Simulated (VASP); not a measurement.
# BaMn2Bi2 (I4/mmm) in VASP: single point with PBEsol

Aim: the single point of BaMn2Bi2 with PBEsol.

Everything below comes from runs of VASP 6.6.1. Logs are shortened: lines on timing, memory, paths and dates and some standing lists are left out, and cuts for length are marked.

## (1) The cell of the first run

Symmetry: I4/mmm, No. 139, tetragonal system. Conventional cell: a = 4.493 Å, b = 4.493 Å, c = 14.556 Å, α = 90.00°, β = 90.00°, γ = 90.00°. Bi (site symmetry 4mm) has 4 Mn at 2.82 Å and 4 Ba at 3.72 Å and 1 Bi at 3.88 Å within 3.9 Å. Within 4.9 Å of Ba (site symmetry 4/mmm) lie 8 Bi at 3.72 Å and 8 Mn at 4.28 Å and 4 Ba at 4.49 Å. Within 3.7 Å of Mn (site symmetry -4m2) lie 4 Bi at 2.82 Å and 4 Mn at 3.18 Å.

## (2) Single point, PBEsol, collinear spin, ferromagnetic start

Input file INCAR:

```
SYSTEM = BaMn2Bi2
ALGO = Fast
EDIFF = 1E-6
ENCUT = 520
GGA = PS
ISIF = 2
ISMEAR = -1
ISPIN = 2
KPAR = 2
LASPH = .TRUE.
LCHARG = .FALSE.
LMAXMIX = 4
LORBIT = 11
LREAL = .FALSE.
LWAVE = .FALSE.
MAGMOM = 0 0 0 4 4
NBANDS = 45
NELM = 150
PREC = Accurate
SIGMA = 0.05
```

Input file KPOINTS:

```
k-points
0
G
  8 8 8
  0 0 0
```

Input file POSCAR:

```
BaMn2Bi2
1.0
   -2.2462852742      2.2462852742      7.2781801451
    2.2462852742     -2.2462852742      7.2781801451
    2.2462852742      2.2462852742     -7.2781801451
Bi Ba Mn
2 1 2
Direct
    0.6332120000      0.6332120000      0.0000000000
    0.3667880000      0.3667880000      0.0000000000
    0.0000000000      0.0000000000      0.0000000000
    0.7500000000      0.2500000000      0.5000000000
    0.2500000000      0.7500000000      0.5000000000
```

Potentials or basis: VASP PAW PBE potentials, release 64 (Bi_d, Ba_sv, Mn_pv).

Command:

```sh
> cat potpaw_PBE.64/Bi_d/POTCAR potpaw_PBE.64/Ba_sv/POTCAR potpaw_PBE.64/Mn_pv/POTCAR > POTCAR
> mpirun -np 2 vasp_std > vasp.out
```

OUTCAR:

```text
SYSTEM = BaMn2Bi2
   EDIFF = 1E-6
   ENCUT = 520
   GGA = PS
   ISIF = 2
   ISMEAR = -1
   ISPIN = 2
   LASPH = .TRUE.
   LORBIT = 11
   LREAL = .FALSE.
   NELM = 150
   PREC = Accurate

 ion  position               nearest neighbor table
   1  0.633  0.633  0.000-   5 2.82   4 2.82   4 2.82   5 2.82   3 3.72   3 3.72   3 3.72   3 3.72
                             2 3.88
   2  0.367  0.367  0.000-   4 2.82   5 2.82   5 2.82   4 2.82   3 3.72   3 3.72   3 3.72   3 3.72
                             1 3.88
   3  0.000  0.000  0.000-   1 3.72   1 3.72   1 3.72   2 3.72   2 3.72   2 3.72   1 3.72   2 3.72

   4  0.750  0.250  0.500-   2 2.82   1 2.82   2 2.82   1 2.82
   5  0.250  0.750  0.500-   2 2.82   1 2.82   2 2.82   1 2.82

  LATTYP: Found a body centered tetragonal cell.
 ALAT       =     4.4925705484
 C/A-ratio  =     3.2400960950

  Lattice vectors:

 A1 = (  -2.2462852742,   2.2462852742,   7.2781801451)
 A2 = (   2.2462852742,  -2.2462852742,   7.2781801451)
 A3 = (   2.2462852742,   2.2462852742,  -7.2781801451)

Analysis of symmetry for initial positions (statically):
=====================================================================
 Subroutine PRICEL returns:
 Original cell was already a primitive cell.

 Routine SETGRP: Setting up the symmetry group for a
 body centered tetragonal supercell.

 Subroutine GETGRP returns: Found 16 space group operations
 (whereof 16 operations were pure point group operations)
 out of a pool of 16 trial point group operations.

The static configuration has the point symmetry D_4h.

Analysis of symmetry for dynamics (positions and initial velocities):
=====================================================================
 Subroutine PRICEL returns:
 Original cell was already a primitive cell.

 Routine SETGRP: Setting up the symmetry group for a
 body centered tetragonal supercell.

 Subroutine GETGRP returns: Found 16 space group operations
 (whereof 16 operations were pure point group operations)
 out of a pool of 16 trial point group operations.

The dynamic configuration has the point symmetry D_4h.

Analysis of structural, dynamic, and magnetic symmetry:
=====================================================================
 Subroutine PRICEL returns:
 Original cell was already a primitive cell.

 Routine SETGRP: Setting up the symmetry group for a
 body centered tetragonal supercell.

 Subroutine GETGRP returns: Found 16 space group operations
 (whereof 16 operations were pure point group operations)
 out of a pool of 16 trial point group operations.

The overall configuration has the point symmetry D_4h.

 Subroutine INISYM returns: Found 16 space group operations
 (whereof 16 operations are pure point group operations),
 and found     1 'primitive' translations

----------------------------------------------------------------------------------------

                                     Primitive cell

  volume of cell :     146.8969

  direct lattice vectors                    reciprocal lattice vectors
    -2.246285274  2.246285274  7.278180145     0.000000000  0.222589715  0.068698492
     2.246285274 -2.246285274  7.278180145     0.222589715  0.000000000  0.068698492
     2.246285274  2.246285274 -7.278180145     0.222589715  0.222589715  0.000000000

  length of vectors
     7.941253131  7.941253131  7.941253131     0.232949918  0.232949918  0.314789394

  position of ions in fractional coordinates (direct lattice)
     0.633212000  0.633212000  0.000000000
     0.366788000  0.366788000  0.000000000
     0.000000000  0.000000000  0.000000000
     0.750000000  0.250000000  0.500000000
     0.250000000  0.750000000  0.500000000

  ion indices of the primitive-cell ions
   primitive index   ion index
                 1           1
                 2           2
                 3           3
                 4           4
                 5           5

----------------------------------------------------------------------------------------

 KPOINTS: k-points

Automatic generation of k-mesh.
 Grid dimensions read from file:
 generate k-points for:    8    8    8

 Generating k-lattice:

  Cartesian coordinates                     Fractional coordinates (reciprocal lattice)
     0.000000000  0.027823714  0.008587311     0.125000000  0.000000000  0.000000000
     0.027823714  0.000000000  0.008587311     0.000000000  0.125000000  0.000000000
     0.027823714  0.027823714  0.000000000     0.000000000  0.000000000  0.125000000

  Length of vectors
     0.029118740  0.029118740  0.039348674

  Shift w.r.t. Gamma in fractional coordinates (k-lattice)
     0.000000000  0.000000000  0.000000000

 Subroutine IBZKPT returns following result:
 ===========================================

 Found     59 irreducible k-points:

 Following reciprocal coordinates:
            Coordinates               Weight
  0.000000  0.000000  0.000000      1.000000
  0.125000  0.000000  0.000000      8.000000
  0.250000  0.000000  0.000000      8.000000
  0.375000  0.000000 -0.000000      8.000000
  0.500000  0.000000  0.000000      4.000000
  0.125000  0.125000  0.000000      8.000000
[... 16 lines left out ...]
  0.250000  0.125000  0.125000     16.000000
  0.375000  0.125000  0.125000      8.000000
 [... further k-points ...]
   k-points           NKPTS =     59   k-points in BZ     NKDIM =     59   number of bands    NBANDS=     45
   number of dos      NEDOS =    301   number of ions     NIONS =      5
   total plane-waves  NPLWV = 216000
   dimension x,y,z NGX =    60 NGY =   60 NGZ =   60
   dimension x,y,z NGXF=   120 NGYF=  120 NGZF=  120
   ions per type =               2   1   2
   NGX,Y,Z   is equivalent  to a cutoff of  12.56, 12.56, 12.56 a.u.
   NGXF,Y,Z  is equivalent  to a cutoff of  25.12, 25.12, 25.12 a.u.
 SYSTEM =  BaMn2Bi2
   PREC   = accura    normal or accurate (medium, high low for compatibility)
   ISTART =      0    job   : 0-new  1-cont  2-samecut
   ICHARG =      2    charge: 1-file 2-atom 10-const
   ISPIN  =      2    spin polarized calculation?
   LNONCOLLINEAR =      F non collinear calculations
   LSORBIT =      F    spin-orbit coupling
   LASPH  =      T    aspherical Exc in radial PAW
   ENCUT  =  520.0 eV  38.22 Ry    6.18 a.u.  14.77 14.77 14.77*2*pi/ulx,y,z
   NELM   =    150;   NELMIN=  2; NELMDL= -5     # of ELM steps
   EDIFF  = 0.1E-05   stopping-criterion for ELM
   LREAL  =      F    real-space projection
   EDIFFG = 0.1E-04   stopping-criterion for IOM
   NSW    =      0    number of steps for IOM
   IBRION =     -1    ionic relax: 0-MD 1-quasi-New 2-CG
   NFREE  =      0    steps in history (QN), initial steepest desc. (CG)
   ISIF   =      2    stress and relaxation
   ISYM   =      2    0-nonsym 1-usesym 2-fastsym
   POTIM  = 0.5000    time-step for ionic-motion
   TEBEG  =    0.0;   TEEND  =   0.0 temperature during run
   PSTRESS=    0.0 pullay stress
   NELECT =      66.0000    total number of electrons
   NUPDOWN=      -1.0000    fix difference up-down
   EMIN   =  10.00;   EMAX   =-10.00  energy-range for DOS
   EFERMI =   0.00;   METHOD = LEGACY
   ISMEAR =    -1;   SIGMA  =   0.05  broadening in eV -4-tet -1-fermi 0-gaus
   EFERMI_NEDOS =   21; number of points for ismear=-14 and -15
   IALGO  =     68    algorithm
   IMIX   =      4    mixing-type and parameters
     AMIX     =   0.40;   BMIX     =  1.00
     AMIX_MAG =   1.60;   BMIX_MAG =  1.00
  volume/ion in A,a.u.               =      29.38       198.26
  Fermi-wavevector in a.u.,A,eV,Ry     =   1.253868  2.369468 21.390887  1.572186
  Thomas-Fermi vector in A             =   2.387701
   LORBIT       =     11    0 simple, 1 ext, 2 COOP (PROOUT), +10 PAW based schemes
   GGA     = PS    functional components
   LHFCALC =     F    Hartree Fock is set to
   AEXX    =    0.0000 exact exchange contribution
   IVDW    =     0    specifies the selected vdW correction
   LEPSILON=     F    determine dielectric tensor
   LRPA    =     F    only Hartree local field effects (RPA)
 spin polarized calculation
 RMM-DIIS sequential band-by-band and
  energy-cutoff  :      520.00
  volume of cell :      146.90
 maximum number of plane-waves:      3988
   NGX = 29   NGY = 29   NGZ = 29

 number of electron      65.9999984 magnetization       8.2782979

 Free energy of the ion-electron system (eV)
  ---------------------------------------------------
  ext. energy  EPLUGINS =         0.00000000
  ---------------------------------------------------
  free energy    TOTEN  =       -30.26785223 eV

  energy without entropy =      -30.22413720  energy(sigma->0) =      -30.24599471

 E-fermi :   5.3554     XC(G=0):  -9.8381

 val. band max:        5.3534431384   @ k =  -0.2500  -0.3750   0.2500
 cond. band min:       5.3557240804   @ k =  -0.2500   0.5000   0.2500
 fundamental gap:      0.0022809420
 Fermi energy:         5.3554091158

 spin component 1

 k-point     1 :       0.0000    0.0000    0.0000
  band No.  band energies     occupation
      1     -44.7016      1.00000
      2     -44.6969      1.00000
      3     -44.5139      1.00000
      4     -44.5139      1.00000
      5     -44.4892      1.00000
      6     -44.4892      1.00000
[... 37 lines left out ...]
     44       9.0949      0.00000
     45       9.1678      0.00000

 k-point     2 :       0.1250    0.0000    0.0000
  band No.  band energies     occupation
      1     -44.7014      1.00000
      2     -44.6971      1.00000
      3     -44.5130      1.00000
      4     -44.5130      1.00000
      5     -44.4901      1.00000
      6     -44.4901      1.00000
[... 37 lines left out ...]
     44       9.0636      0.00000
     45       9.7123      0.00000

 k-point     3 :       0.2500    0.0000    0.0000
  band No.  band energies     occupation
      1     -44.7009      1.00000
      2     -44.6976      1.00000
      3     -44.5104      1.00000
      4     -44.5103      1.00000
      5     -44.4929      1.00000
      6     -44.4928      1.00000
[... 997 lines left out ...]
     44       9.3228      0.00000
     45      10.3360      0.00000

 k-point    24 :       0.3750    0.1250    0.1250
  band No.  band energies     occupation
      1     -44.6992      1.00000
      2     -44.6992      1.00000
      3     -44.5121      1.00000
      4     -44.5121      1.00000
      5     -44.4913      1.00000
      6     -44.4913      1.00000
[... 37 lines left out ...]
     44       9.7236      0.00000
     45      10.2913      0.00000

 [... further k-points ...]

 spin component 2

 k-point     1 :       0.0000    0.0000    0.0000
  band No.  band energies     occupation
      1     -40.6292      1.00000
      2     -40.6231      1.00000
      3     -40.5559      1.00000
      4     -40.5559      1.00000
      5     -40.5258      1.00000
      6     -40.5258      1.00000
[... 37 lines left out ...]
     44       9.4775      0.00000
     45       9.5538      0.00000

 k-point     2 :       0.1250    0.0000    0.0000
  band No.  band energies     occupation
      1     -40.6290      1.00000
      2     -40.6233      1.00000
      3     -40.5548      1.00000
      4     -40.5548      1.00000
      5     -40.5270      1.00000
      6     -40.5270      1.00000
[... 37 lines left out ...]
     44       9.6049      0.00000
     45       9.7489      0.00000

 k-point     3 :       0.2500    0.0000    0.0000
  band No.  band energies     occupation
      1     -40.6283      1.00000
      2     -40.6240      1.00000
      3     -40.5517      1.00000
      4     -40.5515      1.00000
      5     -40.5304      1.00000
      6     -40.5302      1.00000
[... 997 lines left out ...]
     44       9.7162      0.00000
     45      10.8196      0.00000

 k-point    24 :       0.3750    0.1250    0.1250
  band No.  band energies     occupation
      1     -40.6261      1.00000
      2     -40.6261      1.00000
      3     -40.5539      1.00000
      4     -40.5539      1.00000
      5     -40.5284      1.00000
      6     -40.5284      1.00000
[... 37 lines left out ...]
     44      10.2176      0.00000
     45      10.4884      0.00000

 [... further k-points ...]

------------------------ aborting loop because EDIFF is reached ----------------------------------------

  FORCE on cell =-STRESS in cart. coord.  units (eV):
  Direction    XX          YY          ZZ          XY          YZ          ZX
  --------------------------------------------------------------------------------------
  -------------------------------------------------------------------------------------
  Total       -1.3734391     -1.3734391     -2.8301919      0.0000000      0.0000000      0.0000000
  in kB      -14.9798465    -14.9798465    -30.8683815      0.0000000      0.0000000      0.0000000
  external PRESSURE =     -20.2760249 kB  Pullay stress =       0.0000000 kB

 VOLUME and BASIS-vectors are now :
 -----------------------------------------------------------------------------
  energy-cutoff  :      520.00
  volume of cell :      146.90
      direct lattice vectors                 reciprocal lattice vectors
    -2.246285274  2.246285274  7.278180145     0.000000000  0.222589715  0.068698492
     2.246285274 -2.246285274  7.278180145     0.222589715  0.000000000  0.068698492
     2.246285274  2.246285274 -7.278180145     0.222589715  0.222589715  0.000000000

 POSITION                                       TOTAL-FORCE (eV/Angst)
 -----------------------------------------------------------------------------------
      0.00000      0.00000      9.21726         0.000000      0.000000      0.006345
      0.00000      0.00000      5.33910        -0.000000     -0.000000     -0.006345
      0.00000      0.00000      0.00000         0.000000      0.000000     -0.000000
      0.00000      2.24629      3.63909         0.000000      0.000000     -0.000000
      2.24629      0.00000      3.63909         0.000000      0.000000     -0.000000
 -----------------------------------------------------------------------------------
    total drift:                               -0.000000     -0.000000      0.000000

  FREE ENERGIE OF THE ION-ELECTRON SYSTEM (eV)
  ---------------------------------------------------
  free  energy   TOTEN  =       -30.2678522257 eV

  energy  without entropy=      -30.2241371951  energy(sigma->0) =      -30.24599471

 total charge

# of ion       s       p       d       tot
------------------------------------------
    1        1.443   1.631   9.904  12.978
    2        1.443   1.631   9.904  12.978
    3        2.007   5.575   0.295   7.877
    4        0.268   6.179   4.973  11.420
    5        0.268   6.179   4.973  11.420
--------------------------------------------------
tot          5.429  21.196  30.050  56.674

 magnetization (x)

# of ion       s       p       d       tot
------------------------------------------
    1        0.008  -0.089   0.013  -0.068
    2        0.008  -0.089   0.013  -0.068
    3        0.005   0.000   0.038   0.043
    4        0.039   0.033   3.771   3.843
    5        0.039   0.033   3.771   3.843
--------------------------------------------------
tot          0.098  -0.113   7.607   7.591
```

Wall time 21 min (2 MPI ranks of Intel Xeon Platinum 8488C (Sapphire Rapids), shared host); peak memory 1.1 GiB.

What came out:

```
Free energy                                           : -30.2679 eV
Pressure                                              : -2.0 GPa
Largest force                                         : 0.006 eV/Å
Net moment                                            : 8.28 μB per cell
Site moments                                          : Bi -0.07; Ba +0.04; Mn +3.84 μB
Valence electrons inside the program's atomic spheres : Bi 12.98; Ba 7.88; Mn 11.42
```

Forces in eV/Å, atoms in the order of the input:
```
Bi   0.000  0.000  0.006
Bi   0.000  0.000 -0.006
Ba   0.000  0.000  0.000
Mn   0.000  0.000  0.000
Mn   0.000  0.000  0.000
```

Stress tensor (GPa, compression positive):
```
-1.50  0.00  0.00
 0.00 -1.50  0.00
 0.00  0.00 -3.09
```

Levels at points of the mesh, in eV from the Fermi level:
Spin up:
```
           k point  band 35  band 36  band 37  band 38  band 39  band 40
(0.00, 0.00, 0.00)    -1.30     0.27     0.93     1.02     1.02     1.43
(0.50, 0.00, 0.00)    -0.64    -0.62    -0.22     0.76     1.41     1.97
(0.50, 0.50, 0.00)    -1.86    -1.37    -1.31    -1.30     1.65     2.48
(0.50, 0.50, 0.50)    -1.13    -1.13     0.36     0.81     0.81     1.54
```
Spin down:
```csv
k point,band 27,band 28,band 29,band 30,band 31,band 32
"(0.00, 0.00, 0.00)",-1.50,-1.50,-0.20,0.44,0.56,0.78
"(0.50, 0.00, 0.00)",-1.64,-1.25,0.37,0.46,0.53,0.55
"(0.50, 0.50, 0.00)",-2.16,-1.03,-0.54,-0.02,0.02,0.13
"(0.50, 0.50, 0.50)",-1.38,-1.38,-0.30,-0.20,0.07,0.97
```

Caveat: the PAW data sets were made with another functional, which shifts forces and pressure a little; spin-orbit coupling is left out, which moves the levels of the heavy elements.
